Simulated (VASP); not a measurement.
Runs of VASP 6.6.1 on Co. The structure is that of space group P6_3/mmc (No. 194), or close to it. The cells are those of the table. 

```csv
level,potentials or basis,cell,cutoff (eV),gap on the mesh (eV),pressure (GPa),moment (μB)
BLYP+D3(BJ),"VASP PAW PBE potentials, release 64 (Co_sv)","a = 2.487, b = 2.487, c = 8.142 Å, angles 90.0, 90.0, 120.0°, 4 atoms",690,none,(c),6.52
PBE+D3(BJ),"VASP PAW PBE potentials, release 64 (Co)","a = 2.503, b = 2.503, c = 8.195 Å, angles 90.0, 90.0, 120.0°, 4 atoms",520,none,-10.4,6.70
PBE+D4,"VASP PAW PBE potentials, release 64 (Co_sv)","a = 2.454, b = 2.454, c = 8.034 Å, angles 90.0, 90.0, 120.0°, 4 atoms",690,none,1.8,6.52
PBE+D4,"VASP PAW PBE potentials, release 64 (Co_sv)","a = 2.519, b = 2.519, c = 8.247 Å, angles 90.0, 90.0, 120.0°, 4 atoms",690,none,-13.8,6.79
PBE+D3(BJ),"VASP PAW PBE potentials, release 64 (Co)","a = 2.487, b = 2.487, c = 8.142 Å, angles 90.0, 90.0, 120.0°, 4 atoms",520,none,-6.8,6.64
BLYP,"VASP PAW PBE potentials, release 64 (Co)","a = 2.471, b = 2.471, c = 8.088 Å, angles 90.0, 90.0, 120.0°, 4 atoms",520,none,(b),(d)
LDA,"VASP PAW LDA potentials, release 64 (Co)","a = 2.454, b = 2.454, c = 8.034 Å, angles 90.0, 90.0, 120.0°, 4 atoms",520,none,-11.8,6.09
RPBE,"VASP PAW PBE potentials, release 64 (Co)","a = 2.471, b = 2.471, c = 8.088 Å, angles 90.0, 90.0, 120.0°, 4 atoms",520,none,9.9,6.62
LDA,"VASP PAW LDA potentials, release 64 (Co)","a = 2.471, b = 2.471, c = 8.088 Å, angles 90.0, 90.0, 120.0°, 4 atoms",520,none,-15.7,6.18
PBE,"VASP PAW PBE potentials, release 64 (Co_sv)","a = 2.463, b = 2.463, c = 7.964 Å, angles 90.0, 90.0, 120.0°, 4 atoms",690,none,8.5,6.52
LDA,"VASP PAW LDA potentials, release 64 (Co)","a = 2.420, b = 2.420, c = 7.923 Å, angles 90.0, 90.0, 120.0°, 4 atoms",520,none,-1.9,(a)
LDA,"VASP PAW LDA potentials, release 64 (Co)","a = 2.437, b = 2.437, c = 7.979 Å, angles 90.0, 90.0, 120.0°, 4 atoms",520,none,-7.2,6.02
```

Alike in all rows: task single point; spin collinear, ferromagnetic start; k mesh 12 × 12 × 4; smearing fermi-dirac 0.05 eV.

Question: Estimate the missing entries.

Answer: (a) 5.95; (b) 13.2; (c) -6.2; (d) 6.38.

Caveats: the cell stands under tension (at least some runs); the PAW data sets were made with another functional, which shifts forces and pressure a little (at least some runs); the cell stands under pressure (at least some runs).

A gap of «none» marks levels without a gap at the run's occupations.

The runs don't all hold the same shells in valence.

Wall times with 4 atoms in the input: LDA single point (4 runs), 1.9 to 3.1 min each; PBE single point, 3.6 min; PBE+D4 single point (2 runs), 3 to 4.6 min each; RPBE single point, 4.2 min; PBE+D3(BJ) single point (2 runs), 5.8 to 6.9 min each; BLYP single point, 6.7 min; BLYP+D3(BJ) single point, 12 min. They ran on one MPI rank of various AMD EPYC and Intel Xeon processors. Launch command: `mpirun -np 1 vasp_std > vasp.out`. This isn't a like-for-like benchmark. The hosts were shared with other jobs.
